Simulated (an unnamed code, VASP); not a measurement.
# AlNi in VASP and in the unnamed code

```
Ni Al
1.0
     2.83236    0.00000    0.00000
     0.00000    2.83236    0.00000
     0.00000    0.00000    2.83236
Ni Al
1 1
Direct
  0.00000 0.00000 0.00000
  0.50000 0.50000 0.50000
```

Alike in both runs: functional LDA; k mesh 14 × 14 × 14; occupations gaussian, width 0.1 eV; no spin polarisation.

The unnamed code relaxed the structure, and its values are those at the end. VASP's run is a single point on that final structure, the one shown.

|  | VASP | unnamed code |
| --- | --- | --- |
| version | VASP 6.6.1 | unnamed code |
| potentials or method | VASP PAW LDA potentials, release 64 (Ni, Al), cutoff 600 eV | scalar-relativistic, plane waves, PAW |
| valence electrons in the cell | 13 | 21 |

```tsv
	VASP	unnamed code	unnamed code less VASP
gap on the k mesh at the Fermi level (eV)	none	none	-
pressure (GPa)	0.4	0.0	-0.40
```

LDA's correlation is that of Perdew and Zunger in VASP and of Perdew and Wang (1992) in the unnamed code. A gap of «none» marks a metal or a gap that the smearing closes. VASP's potentials hold 13 valence electrons a cell and the unnamed code's 21, so a difference there can come from the potentials and not from the codes.

Cost of the runs:

- unnamed code: 3.4 s of wall time on 4 threads of an Intel Xeon Platinum 8488C (Sapphire Rapids), started by `dft run input.yaml --threads 4 --pin off --max-ram 11264MiB --backend cpu --events-out ev --progress --plain --runs-dir out`.

Each time is that of a single run on a shared host, so it is rough. The unnamed code's time covers its whole relaxation, of 5 steps. The unnamed code was a development build. These times show the scale of the cost.
